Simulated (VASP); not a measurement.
# Hf4Br (Cmmm) in VASP: notebook

The runs below take Hf4Br through single point, relaxation of cell and atoms, with PBE.

Program: VASP 6.6.1. These are calculated values, not measurements. Logs are shortened: lines on timing, memory, paths and dates and some standing lists are left out, and cuts for length are marked.

### Step 1. The cell of the first run

Symmetry: Cmmm, No. 65, orthorhombic system. Conventional cell: a = 7.568 Å, b = 7.947 Å, c = 3.398 Å, α = 90.00°, β = 90.00°, γ = 90.00°. Within 3.2 Å of Hf (site symmetry m2m) lie 2 Br at 2.27 Å and 5 Hf at 3.01 to 3.13 Å. Within 2.9 Å of Hf (site symmetry 2mm) lie 1 Br at 2.16 Å. Br (site symmetry mmm) has 6 Hf at 2.16 to 2.27 Å within 2.9 Å.

The cell was generated, and may not be a known phase.

### Step 2. Single point, PBE

INCAR

```
PREC = Accurate
ENCUT = 520
EDIFF = 1E-6
ISMEAR = 0
SIGMA = 0.1
LREAL = F
LASPH = T
NELM = 60
ALGO = Normal
ISIF = 2
LWAVE = F
LCHARG = F
GGA = PE
NBANDS = 32
```

KPOINTS

```
regular mesh
0
Gamma
  4 4 6
```

POSCAR

```
Hf4Br
1.0
    3.7839036000     -3.9733614000      0.0000000000
    3.7839036000      3.9733614000      0.0000000000
    0.0000000000      0.0000000000      3.3978299300
Hf Br
4 1
Direct
    0.8105999900      0.1894000100      0.5000000000
    0.1894000100      0.8105999900      0.5000000000
    0.2852000000      0.2852000000      0.0000000000
    0.7148000000      0.7148000000      0.0000000000
    0.0000000000      0.0000000000      0.0000000000
```

Potentials or basis: VASP PAW PBE potentials, release 64 (Hf_pv, Br).

Command:

```sh
$ cat potpaw_PBE.64/Hf_pv/POTCAR potpaw_PBE.64/Br/POTCAR > POTCAR
$ mpirun -np 1 vasp_std > vasp.out
```

OUTCAR:

```text
PREC = Accurate
   ENCUT = 520
   EDIFF = 1E-6
   ISMEAR = 0
   LREAL = F
   LASPH = T
   NELM = 60
   ISIF = 2
   GGA = PE

 ion  position               nearest neighbor table
   1  0.811  0.189  0.500-   5 2.27   5 2.27   2 3.01   3 3.13   3 3.13   4 3.13   4 3.13   4 3.41
                             4 3.41   3 3.41   3 3.41
   2  0.189  0.811  0.500-   5 2.27   5 2.27   1 3.01   3 3.13   3 3.13   4 3.13   4 3.13   4 3.41
                             4 3.41   3 3.41   3 3.41
   3  0.285  0.285  0.000-   5 2.16   2 3.13   1 3.13   1 3.13   2 3.13   4 3.25   2 3.41   2 3.41
                             1 3.41   1 3.41
   4  0.715  0.715  0.000-   5 2.16   2 3.13   1 3.13   1 3.13   2 3.13   3 3.25   1 3.41   1 3.41
                             2 3.41   2 3.41
   5  0.000  0.000  0.000-   3 2.16   4 2.16   1 2.27   2 2.27   1 2.27   2 2.27

  LATTYP: Found a base centered orthorhombic cell.
 ALAT       =     7.5678072000
 B/A-ratio  =     1.0500694045
 C/A-ratio  =     0.4489847376

  Lattice vectors:

 A1 = (   3.7839036000,  -3.9733614000,   0.0000000000)
 A2 = (   3.7839036000,   3.9733614000,   0.0000000000)
 A3 = (   0.0000000000,   0.0000000000,   3.3978299300)

Analysis of symmetry for initial positions (statically):
=====================================================================
 Subroutine PRICEL returns:
 Original cell was already a primitive cell.

 Routine SETGRP: Setting up the symmetry group for a
 base centered orthorhombic supercell.

 Subroutine GETGRP returns: Found  8 space group operations
 (whereof  8 operations were pure point group operations)
 out of a pool of  8 trial point group operations.

The static configuration has the point symmetry D_2h.

Analysis of symmetry for dynamics (positions and initial velocities):
=====================================================================
 Subroutine PRICEL returns:
 Original cell was already a primitive cell.

 Routine SETGRP: Setting up the symmetry group for a
 base centered orthorhombic supercell.

 Subroutine GETGRP returns: Found  8 space group operations
 (whereof  8 operations were pure point group operations)
 out of a pool of  8 trial point group operations.

The dynamic configuration has the point symmetry D_2h.

 Subroutine INISYM returns: Found  8 space group operations
 (whereof  8 operations are pure point group operations),
 and found     1 'primitive' translations

----------------------------------------------------------------------------------------

                                     Primitive cell

  volume of cell :     102.1715

  direct lattice vectors                    reciprocal lattice vectors
     3.783903600 -3.973361400  0.000000000     0.132138673 -0.125838037  0.000000000
     3.783903600  3.973361400  0.000000000     0.132138673  0.125838037  0.000000000
     0.000000000  0.000000000  3.397829930     0.000000000  0.000000000  0.294305489

  length of vectors
     5.486850396  5.486850396  3.397829930     0.182471479  0.182471479  0.294305489

  position of ions in fractional coordinates (direct lattice)
     0.810599990  0.189400010  0.500000000
     0.189400010  0.810599990  0.500000000
     0.285200000  0.285200000  0.000000000
     0.714800000  0.714800000  0.000000000
     0.000000000  0.000000000  0.000000000

  ion indices of the primitive-cell ions
   primitive index   ion index
                 1           1
                 2           2
                 3           3
                 4           4
                 5           5

----------------------------------------------------------------------------------------

 KPOINTS: regular mesh

Automatic generation of k-mesh.
 Grid dimensions read from file:
 generate k-points for:    4    4    6

 Generating k-lattice:

  Cartesian coordinates                     Fractional coordinates (reciprocal lattice)
     0.033034668 -0.031459509  0.000000000     0.250000000  0.000000000  0.000000000
     0.033034668  0.031459509  0.000000000     0.000000000  0.250000000  0.000000000
     0.000000000  0.000000000  0.049050915     0.000000000  0.000000000  0.166666667

  Length of vectors
     0.045617870  0.045617870  0.049050915

  Shift w.r.t. Gamma in fractional coordinates (k-lattice)
     0.000000000  0.000000000  0.000000000

 Subroutine IBZKPT returns following result:
 ===========================================

 Found     28 irreducible k-points:

 Following reciprocal coordinates:
            Coordinates               Weight
  0.000000  0.000000  0.000000      1.000000
  0.250000 -0.000000  0.000000      4.000000
  0.500000 -0.000000  0.000000      2.000000
  0.250000  0.250000  0.000000      2.000000
  0.500000  0.250000  0.000000      4.000000
 -0.250000  0.250000  0.000000      2.000000
[... 16 lines left out ...]
  0.250000 -0.000000  0.500000      4.000000
  0.500000 -0.000000  0.500000      2.000000
 [... further k-points ...]
   k-points           NKPTS =     28   k-points in BZ     NKDIM =     28   number of bands    NBANDS=     32
   number of dos      NEDOS =    301   number of ions     NIONS =      5
   total plane-waves  NPLWV =  49392
   dimension x,y,z NGX =    42 NGY =   42 NGZ =   28
   dimension x,y,z NGXF=    84 NGYF=   84 NGZF=   56
   ions per type =               4   1
   NGX,Y,Z   is equivalent  to a cutoff of  12.73, 12.73, 13.70 a.u.
   NGXF,Y,Z  is equivalent  to a cutoff of  25.45, 25.45, 27.40 a.u.
 SYSTEM =  unknown system
   PREC   = accura    normal or accurate (medium, high low for compatibility)
   ISTART =      0    job   : 0-new  1-cont  2-samecut
   ICHARG =      2    charge: 1-file 2-atom 10-const
   ISPIN  =      1    spin polarized calculation?
   LNONCOLLINEAR =      F non collinear calculations
   LSORBIT =      F    spin-orbit coupling
   LASPH  =      T    aspherical Exc in radial PAW
   ENCUT  =  520.0 eV  38.22 Ry    6.18 a.u.  10.20 10.20  6.32*2*pi/ulx,y,z
   NELM   =     60;   NELMIN=  2; NELMDL= -5     # of ELM steps
   EDIFF  = 0.1E-05   stopping-criterion for ELM
   LREAL  =      F    real-space projection
   EDIFFG = 0.1E-04   stopping-criterion for IOM
   NSW    =      0    number of steps for IOM
   IBRION =     -1    ionic relax: 0-MD 1-quasi-New 2-CG
   NFREE  =      0    steps in history (QN), initial steepest desc. (CG)
   ISIF   =      2    stress and relaxation
   ISYM   =      2    0-nonsym 1-usesym 2-fastsym
   POTIM  = 0.5000    time-step for ionic-motion
   TEBEG  =    0.0;   TEEND  =   0.0 temperature during run
   PSTRESS=    0.0 pullay stress
   NELECT =      47.0000    total number of electrons
   NUPDOWN=      -1.0000    fix difference up-down
   EMIN   =  10.00;   EMAX   =-10.00  energy-range for DOS
   EFERMI =   0.00;   METHOD = LEGACY
   ISMEAR =     0;   SIGMA  =   0.10  broadening in eV -4-tet -1-fermi 0-gaus
   EFERMI_NEDOS =   21; number of points for ismear=-14 and -15
   IALGO  =     38    algorithm
   IMIX   =      4    mixing-type and parameters
     AMIX     =   0.40;   BMIX     =  1.00
     AMIX_MAG =   1.60;   BMIX_MAG =  1.00
  volume/ion in A,a.u.               =      20.43       137.90
  Fermi-wavevector in a.u.,A,eV,Ry     =   1.263759  2.388158 21.729679  1.597086
  Thomas-Fermi vector in A             =   2.397099
   LORBIT       =      0    0 simple, 1 ext, 2 COOP (PROOUT), +10 PAW based schemes
   GGA     = PE    functional components
   LHFCALC =     F    Hartree Fock is set to
   AEXX    =    0.0000 exact exchange contribution
   IVDW    =     0    specifies the selected vdW correction
   LEPSILON=     F    determine dielectric tensor
   LRPA    =     F    only Hartree local field effects (RPA)
 non-spin polarized calculation
 Gauss-broadening in eV      SIGMA  =   0.10
  energy-cutoff  :      520.00
  volume of cell :      102.17
 maximum number of plane-waves:      2784
 NGX is ok and might be reduce to    42

 number of electron      47.0000005 magnetization

 Free energy of the ion-electron system (eV)
  ---------------------------------------------------
  ext. energy  EPLUGINS =         0.00000000
  ---------------------------------------------------
  free energy    TOTEN  =       -33.71574485 eV

  energy without entropy =      -33.68548192  energy(sigma->0) =      -33.70061339

 E-fermi :   5.7321     XC(G=0): -11.3165

 val. band max:        5.7259532041   @ k =   0.5000  -0.0000   0.3333
 cond. band min:       5.7405349560   @ k =   0.5000  -0.0000   0.3333
 fundamental gap:      0.0145817519
 Fermi energy:         5.7320608631

 k-point     1 :       0.0000    0.0000    0.0000
  band No.  band energies     occupation
      1     -26.1553      2.00000
      2     -25.4915      2.00000
      3     -25.1736      2.00000
      4     -25.0755      2.00000
      5     -25.0650      2.00000
      6     -25.0432      2.00000
[... 24 lines left out ...]
     31       8.9038      0.00000
     32       9.4358      0.00000

 k-point     2 :       0.2500   -0.0000    0.0000
  band No.  band energies     occupation
      1     -26.1054      2.00000
      2     -25.5418      2.00000
      3     -25.1630      2.00000
      4     -25.0997      2.00000
      5     -25.0087      2.00000
      6     -25.0051      2.00000
[... 24 lines left out ...]
     31       9.0013      0.00000
     32       9.5076      0.00000

 k-point     3 :       0.5000   -0.0000    0.0000
  band No.  band energies     occupation
      1     -26.0434      2.00000
      2     -25.6068      2.00000
      3     -25.1514      2.00000
      4     -25.0800      2.00000
      5     -24.9862      2.00000
      6     -24.9729      2.00000
[... 24 lines left out ...]
     31       8.4710      0.00000
     32       9.3621      0.00000

 k-point     4 :       0.2500    0.2500    0.0000
  band No.  band energies     occupation
      1     -26.0445      2.00000
      2     -25.6011      2.00000
      3     -25.1535      2.00000
      4     -25.0554      2.00000
      5     -25.0350      2.00000
      6     -24.9703      2.00000
[... 654 lines left out ...]
     31       8.9651      0.00000
     32       9.3456      0.00000

 k-point    23 :       0.2500   -0.0000    0.5000
  band No.  band energies     occupation
      1     -26.0870      2.00000
      2     -25.4765      2.00000
      3     -25.4466      2.00000
      4     -25.3609      2.00000
      5     -25.0478      2.00000
      6     -25.0378      2.00000
[... 24 lines left out ...]
     31       9.4345      0.00000
     32       9.6603      0.00000

 k-point    24 :       0.5000   -0.0000    0.5000
  band No.  band energies     occupation
      1     -26.0798      2.00000
      2     -25.5109      2.00000
      3     -25.4925      2.00000
      4     -25.3707      2.00000
      5     -25.0750      2.00000
      6     -25.0043      2.00000
[... 24 lines left out ...]
     31      10.0898      0.00000
     32      10.3483      0.00000

 [... further k-points ...]

------------------------ aborting loop because EDIFF is reached ----------------------------------------

  FORCE on cell =-STRESS in cart. coord.  units (eV):
  Direction    XX          YY          ZZ          XY          YZ          ZX
  --------------------------------------------------------------------------------------
  -------------------------------------------------------------------------------------
  Total       35.3398736     15.2196083     25.6907765     -0.0000000      0.0000000      0.0000000
  in kB      554.1735704    238.6625583    402.8636170     -0.0000000      0.0000000      0.0000000
  external PRESSURE =     398.5665819 kB  Pullay stress =       0.0000000 kB

 VOLUME and BASIS-vectors are now :
 -----------------------------------------------------------------------------
  energy-cutoff  :      520.00
  volume of cell :      102.17
      direct lattice vectors                 reciprocal lattice vectors
     3.783903600 -3.973361400  0.000000000     0.132138673 -0.125838037  0.000000000
     3.783903600  3.973361400  0.000000000     0.132138673  0.125838037  0.000000000
     0.000000000  0.000000000  3.397829930     0.000000000  0.000000000  0.294305489

 POSITION                                       TOTAL-FORCE (eV/Angst)
 -----------------------------------------------------------------------------------
      3.78390     -2.46825      1.69891        -0.000000      8.627018      0.000000
      3.78390      2.46825      1.69891        -0.000000     -8.627018      0.000000
      2.15834      0.00000      0.00000         9.716162      0.000000      0.000000
      5.40947      0.00000      0.00000        -9.716162      0.000000     -0.000000
      0.00000      0.00000      0.00000         0.000000     -0.000000      0.000000
 -----------------------------------------------------------------------------------
    total drift:                               -0.000000     -0.000000      0.000000

  FREE ENERGIE OF THE ION-ELECTRON SYSTEM (eV)
  ---------------------------------------------------
  free  energy   TOTEN  =       -33.7157448522 eV

  energy  without entropy=      -33.6854819219  energy(sigma->0) =      -33.70061339
```

Wall time 2.3 min (1 thread of Oxide Virtual Turin-like, shared host); peak memory 0.22 GiB.

Results:

```yaml
Free_energy: -33.7157 eV
Pressure: 39.9 GPa
Largest_force: 9.716 eV/Å
Band_gap_on_the_k_mesh: zero (an odd number of electrons rules out a gap without spin polarisation)
```

Forces on the atoms (eV/Å):
```
Hf   0.000  8.627  0.000
Hf   0.000 -8.627  0.000
Hf   9.716  0.000  0.000
Hf  -9.716  0.000  0.000
Br   0.000  0.000  0.000
```

Levels at points of the mesh, in eV from the Fermi level:
| k point | band 21 | band 22 | band 23 | band 24 | band 25 | band 26 | band 27 | band 28 |
| --- | --- | --- | --- | --- | --- | --- | --- | --- |
| (0.00, 0.00, 0.00) | -0.81 | -0.18 | -0.06 | 0.25 | 0.55 | 0.78 | 1.01 | 1.40 |
| (0.50, 0.00, 0.00) | -1.34 | -0.69 | -0.48 | -0.12 | 1.19 | 1.30 | 1.46 | 1.67 |
| (0.50, 0.50, 0.00) | -1.43 | -0.85 | -0.36 | -0.28 | -0.19 | 1.51 | 1.91 | 2.26 |
| (0.00, 0.00, 0.50) | -1.18 | -0.78 | -0.77 | -0.04 | 0.29 | 2.03 | 2.14 | 2.88 |
| (0.50, 0.00, 0.50) | -1.38 | -1.18 | -0.78 | -0.01 | 0.14 | 1.48 | 2.32 | 2.59 |
| (0.50, 0.50, 0.50) | -0.85 | -0.69 | -0.54 | -0.37 | 0.72 | 1.15 | 1.41 | 2.75 |

Caveat: the stress differs along the axes, from 24 to 55 GPa; spin-orbit coupling is left out, which moves the levels of the heavy elements; forces of over 1 eV/Å act on the atoms, so gaps and moduli don't describe the material at rest.

(Part 1 of 2 ends here.)

The gap in the log of VASP goes by the Fermi energy; the results here count the filled bands.